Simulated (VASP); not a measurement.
# KNd2Sb3 (P-6m2) in VASP: notebook, part 2 of 3

VASP 6.6.1. Earlier steps stand in the parts before.

## Step 4: Single point, PBE

This run uses another cell than the first one, of 51.57 Å³/atom.

The input, INCAR:

```
PREC = Accurate
ENCUT = 500
EDIFF = 1E-6
ISMEAR = 0
SIGMA = 0.2
LREAL = False
LASPH = True
NELM = 200
ALGO = Normal
ISIF = 2
LWAVE = False
LCHARG = False
GGA = PE
NBANDS = 32
GGA_COMPAT = False
LMAXMIX = 6
```

The input, KPOINTS:

```
regular mesh
0
Gamma
  3 3 3
```

The input, POSCAR:

```
KNd2Sb3
1.0
    8.4381109095      0.0000000035      0.0000000000
   -4.2190554577      7.3076184058      0.0000000000
    0.0000000000      0.0000000000      5.0184307934
K Nd Sb
1 2 3
Direct
    0.6666666667      0.3333333333      0.0000000000
    0.0000000000      0.0000000000      0.0000000000
    0.3333333333      0.6666666667      0.5000000000
    0.2008717643      0.7991282357      0.0000000000
    0.2008717643      0.4017435286      0.0000000000
    0.5982564714      0.7991282357      0.0000000000
```

Potentials or basis: VASP PAW PBE potentials, release 64 (K_sv, Nd_3, Sb), 4f in core.

Run with:

```
cat potpaw_PBE.64/K_sv/POTCAR potpaw_PBE.64/Nd_3/POTCAR potpaw_PBE.64/Sb/POTCAR > POTCAR
mpirun -np 1 vasp_std > vasp.out
```

OUTCAR:

```text
PREC = Accurate
   ENCUT = 500
   EDIFF = 1E-6
   ISMEAR = 0
   LREAL = False
   LASPH = True
   NELM = 200
   ISIF = 2
   GGA = PE

 ion  position               nearest neighbor table
   1  0.667  0.333  0.000-
   2  0.000  0.000  0.000-   4 2.94   5 2.94   6 2.94
   3  0.333  0.667  0.500-   4 3.17   4 3.17   5 3.17   5 3.17   6 3.17   6 3.17
   4  0.201  0.799  0.000-   2 2.94   3 3.17   3 3.17   5 3.35   6 3.35
   5  0.201  0.402  0.000-   2 2.94   3 3.17   3 3.17   4 3.35   6 3.35
   6  0.598  0.799  0.000-   2 2.94   3 3.17   3 3.17   4 3.35   5 3.35

  LATTYP: Found a hexagonal cell.
 ALAT       =     8.4381109095
 C/A-ratio  =     0.5947339218

  Lattice vectors:

 A1 = (   8.4381109095,   0.0000000035,   0.0000000000)
 A2 = (  -4.2190554577,   7.3076184058,   0.0000000000)
 A3 = (   0.0000000000,   0.0000000000,   5.0184307934)

Analysis of symmetry for initial positions (statically):
=====================================================================
 Subroutine PRICEL returns:
 Original cell was already a primitive cell.

 Routine SETGRP: Setting up the symmetry group for a
 hexagonal supercell.

 Subroutine GETGRP returns: Found 12 space group operations
 (whereof 12 operations were pure point group operations)
 out of a pool of 24 trial point group operations.

The static configuration has the point symmetry D_3h.

Analysis of symmetry for dynamics (positions and initial velocities):
=====================================================================
 Subroutine PRICEL returns:
 Original cell was already a primitive cell.

 Routine SETGRP: Setting up the symmetry group for a
 hexagonal supercell.

 Subroutine GETGRP returns: Found 12 space group operations
 (whereof 12 operations were pure point group operations)
 out of a pool of 24 trial point group operations.

[... 107 lines left out ...]
   IMIX   =      4    mixing-type and parameters
     AMIX     =   0.40;   BMIX     =  1.00
     AMIX_MAG =   1.60;   BMIX_MAG =  1.00
  volume/ion in A,a.u.               =      51.57       348.04
  Fermi-wavevector in a.u.,A,eV,Ry     =   0.867224  1.638815 10.232626  0.752077
  Thomas-Fermi vector in A             =   1.985727
   LORBIT       =      0    0 simple, 1 ext, 2 COOP (PROOUT), +10 PAW based schemes
   GGA     = PE    functional components
   LHFCALC =     F    Hartree Fock is set to
   AEXX    =    0.0000 exact exchange contribution
   IVDW    =     0    specifies the selected vdW correction
   LEPSILON=     F    determine dielectric tensor
   LRPA    =     F    only Hartree local field effects (RPA)
 non-spin polarized calculation
 Gauss-broadening in eV      SIGMA  =   0.20
  energy-cutoff  :      500.00
  volume of cell :      309.45
 maximum number of plane-waves:      7890
 NGX is ok and might be reduce to    64
   NGX = 31   NGY = 31   NGZ = 19

 number of electron      45.9999999 magnetization

 Free energy of the ion-electron system (eV)
  ---------------------------------------------------
  ext. energy  EPLUGINS =         0.00000000
  ---------------------------------------------------
  free energy    TOTEN  =       -24.15002133 eV

  energy without entropy =      -24.08694518  energy(sigma->0) =      -24.11848326

 E-fermi :   1.7559     XC(G=0):  -7.0466

 val. band max:        1.7432774328   @ k =   0.0000   0.0000   0.0000
 cond. band min:       1.9139567875   @ k =   0.3333   0.3333   0.3333
 fundamental gap:      0.1706793547
 Fermi energy:         1.7559289928

 k-point     1 :       0.0000    0.0000    0.0000
  band No.  band energies     occupation
      1     -36.6730      2.00000
      2     -36.5923      2.00000
      3     -30.0323      2.00000
      4     -18.0433      2.00000
      5     -17.7847      2.00000
      6     -17.7847      2.00000
[... 199 lines left out ...]
     31       4.1490      0.00000
     32       4.7034      0.00000

------------------------ aborting loop because EDIFF is reached ----------------------------------------

  FORCE on cell =-STRESS in cart. coord.  units (eV):
  Direction    XX          YY          ZZ          XY          YZ          ZX
  --------------------------------------------------------------------------------------
  -------------------------------------------------------------------------------------
  Total        0.9257056      0.9257056      0.1983913      0.0000000      0.0000000      0.0000000
  in kB        4.7928567      4.7928567      1.0271744      0.0000000      0.0000000      0.0000000
  external PRESSURE =       3.5376292 kB  Pullay stress =       0.0000000 kB

 VOLUME and BASIS-vectors are now :
 -----------------------------------------------------------------------------
  energy-cutoff  :      500.00
  volume of cell :      309.45
      direct lattice vectors                 reciprocal lattice vectors
     8.438110910  0.000000003  0.000000000     0.118509938  0.068421745  0.000000000
    -4.219055458  7.307618406  0.000000000    -0.000000000  0.136843489  0.000000000
     0.000000000  0.000000000  5.018430793     0.000000000  0.000000000  0.199265476

 POSITION                                       TOTAL-FORCE (eV/Angst)
 -----------------------------------------------------------------------------------
      4.21906      2.43587      0.00000        -0.000000      0.000000     -0.000000
      0.00000      0.00000      0.00000        -0.000000      0.000000     -0.000000
     -0.00000      4.87175      2.50922        -0.000000      0.000000     -0.000000
     -1.67659      5.83972      0.00000        -0.042178      0.024351      0.000000
     -0.00000      2.93579      0.00000         0.000000     -0.048703      0.000000
      1.67659      5.83972      0.00000         0.042178      0.024351      0.000000
 -----------------------------------------------------------------------------------
    total drift:                               -0.000000      0.000000      0.000000

  FREE ENERGIE OF THE ION-ELECTRON SYSTEM (eV)
  ---------------------------------------------------
  free  energy   TOTEN  =       -24.1500213308 eV

  energy  without entropy=      -24.0869451794  energy(sigma->0) =      -24.11848326
```

It took 83 s on 1 thread of Intel Xeon 6975P-C (Granite Rapids), shared host; peak memory 0.42 GiB.

Results:

| Quantity | Value |
| --- | --- |
| Free energy | -24.1500 eV |
| Pressure | 0.4 GPa |
| Largest force | 0.049 eV/Å |

Forces on the atoms (eV/Å):
```
K    0.000  0.000  0.000
Nd   0.000  0.000  0.000
Nd   0.000  0.000  0.000
Sb  -0.042  0.024  0.000
Sb   0.000 -0.049  0.000
Sb   0.042  0.024  0.000
```

Caveat: the k points lie up to 0.42 Å⁻¹ apart; spin-orbit coupling is left out, which moves the levels of the heavy elements; the 4f electrons are frozen in the core, so they carry no moment and show no levels. Spin polarisation is off, so any magnetic state and its effect on volume and gap are missing.

## Step 5: Single point, PBE

This run uses another cell than the first one, of 51.89 Å³/atom.

The input, INCAR:

```
ALGO     = Normal         # electronic algorithm
EDIFF    = 1E-6           # SCF threshold, eV
ENCUT    = 500            # plane-wave cutoff, eV
GGA      = PE             # functional
GGA_COMPAT= False        
ISIF     = 2              # what is computed and relaxed
ISMEAR   = 0              # smearing method
LASPH    = True           # aspherical terms in the spheres
LCHARG   = False          # write CHGCAR
LMAXMIX  = 6              # l up to which the mixer works
LREAL    = False          # projectors in reciprocal space
LWAVE    = False          # write WAVECAR
NBANDS   = 32             # bands
NELM     = 200            # most SCF steps
PREC     = Accurate       # precision mode
SIGMA    = 0.2            # smearing width, eV
```

The input, KPOINTS:

```
k-points
0
Gamma
  4 4 2
```

The input, POSCAR:

```
KNd2Sb3
1.0
    5.4445227575      0.0000000000      0.0000000000
   -2.7222613788      4.7150950195      0.0000000000
    0.0000000000      0.0000000000     12.1288660888
K Nd Sb
1 2 3
Direct
    0.6666666667      0.3333333333      0.5000000000
    0.6666666667      0.3333333333      0.0000000000
    0.3333333333      0.6666666667      0.0000000000
    0.6666666667      0.3333333333      0.7657047387
    0.6666666667      0.3333333333      0.2342952613
    0.3333333333      0.6666666667      0.5000000000
```

Potentials or basis: VASP PAW PBE potentials, release 64 (K_sv, Nd_3, Sb), 4f in core.

Run with:

```
cat potpaw_PBE.64/K_sv/POTCAR potpaw_PBE.64/Nd_3/POTCAR potpaw_PBE.64/Sb/POTCAR > POTCAR
mpirun -np 1 vasp_std > vasp.out
```

OUTCAR:

```text
EDIFF = 1E-6
   ENCUT = 500
   GGA = PE
   ISIF = 2
   ISMEAR = 0
   LASPH = True
   LREAL = False
   NELM = 200
   PREC = Accurate

 ion  position               nearest neighbor table
   1  0.667  0.333  0.500-   6 3.14   6 3.14   6 3.14   4 3.22   5 3.22
   2  0.667  0.333  0.000-   4 2.84   5 2.84   3 3.14   3 3.14   3 3.14
   3  0.333  0.667  0.000-   2 3.14   2 3.14   2 3.14
   4  0.667  0.333  0.766-   2 2.84   1 3.22
   5  0.667  0.333  0.234-   2 2.84   1 3.22
   6  0.333  0.667  0.500-   1 3.14   1 3.14   1 3.14

  LATTYP: Found a hexagonal cell.
 ALAT       =     5.4445227575
 C/A-ratio  =     2.2277188707

  Lattice vectors:

 A1 = (   5.4445227575,   0.0000000000,   0.0000000000)
 A2 = (  -2.7222613788,   4.7150950195,   0.0000000000)
 A3 = (   0.0000000000,   0.0000000000,  12.1288660888)

Analysis of symmetry for initial positions (statically):
[... 163 lines left out ...]
  energy without entropy =      -16.48065999  energy(sigma->0) =      -16.61758369

 E-fermi :   0.8856     XC(G=0):  -7.1850

 val. band max:        0.8739980967   @ k =   0.2500   0.0000   0.5000
 cond. band min:       0.8894778652   @ k =   0.2500   0.0000   0.5000
 fundamental gap:      0.0154797685
 Fermi energy:         0.8856449639

 k-point     1 :       0.0000    0.0000    0.0000
  band No.  band energies     occupation
      1     -38.0607      2.00000
      2     -36.6258      2.00000
      3     -28.7347      2.00000
      4     -19.4350      2.00000
      5     -19.4350      2.00000
      6     -19.1418      2.00000
[... 269 lines left out ...]
     31       3.4139      0.00000
     32       3.6866      0.00000

------------------------ aborting loop because EDIFF is reached ----------------------------------------

  FORCE on cell =-STRESS in cart. coord.  units (eV):
  Direction    XX          YY          ZZ          XY          YZ          ZX
  --------------------------------------------------------------------------------------
  -------------------------------------------------------------------------------------
  Total        1.4103762      1.4103762      1.2766445     -0.0000000      0.0000000      0.0000000
  in kB        7.2573001      7.2573001      6.5691638     -0.0000000      0.0000000      0.0000000
  external PRESSURE =       7.0279213 kB  Pullay stress =       0.0000000 kB

 VOLUME and BASIS-vectors are now :
 -----------------------------------------------------------------------------
  energy-cutoff  :      500.00
  volume of cell :      311.37
      direct lattice vectors                 reciprocal lattice vectors
     5.444522757  0.000000000  0.000000000     0.183670827  0.106042402  0.000000000
    -2.722261379  4.715095019  0.000000000     0.000000000  0.212084803  0.000000000
     0.000000000  0.000000000 12.128866089     0.000000000  0.000000000  0.082447938

 POSITION                                       TOTAL-FORCE (eV/Angst)
 -----------------------------------------------------------------------------------
      2.72226      1.57170      6.06443         0.000000     -0.000000      0.000000
      2.72226      1.57170      0.00000        -0.000000     -0.000000      0.000000
     -0.00000      3.14340      0.00000         0.000000     -0.000000      0.000000
      2.72226      1.57170      9.28713        -0.000000      0.000000     -0.060809
      2.72226      1.57170      2.84174        -0.000000      0.000000      0.060809
     -0.00000      3.14340      6.06443        -0.000000     -0.000000      0.000000
 -----------------------------------------------------------------------------------
    total drift:                               -0.000000      0.000000     -0.000000

  FREE ENERGIE OF THE ION-ELECTRON SYSTEM (eV)
  ---------------------------------------------------
  free  energy   TOTEN  =       -16.7545073877 eV

  energy  without entropy=      -16.4806599941  energy(sigma->0) =      -16.61758369
```

It took 56 s on 1 thread of Intel Xeon 6975P-C (Granite Rapids), shared host; peak memory 0.4 GiB.

What came out:

```yaml
Free_energy: -16.7545 eV
Pressure: 0.7 GPa
Largest_force: 0.061 eV/Å
Band_gap_on_the_k_mesh: zero (bands 23 and 24 overlap by 0.21 eV)
```

Forces in eV/Å, atoms in the order of the input:
```
K    0.000  0.000  0.000
Nd   0.000  0.000  0.000
Nd   0.000  0.000  0.000
Sb   0.000  0.000 -0.061
Sb   0.000  0.000  0.061
Sb   0.000  0.000  0.000
```

Caveat: spin-orbit coupling is left out, which moves the levels of the heavy elements; the 4f electrons are frozen in the core, so they carry no moment and show no levels. Spin polarisation is off, so any magnetic state and its effect on volume and gap are missing.

(Continued in part 3 of 3.)
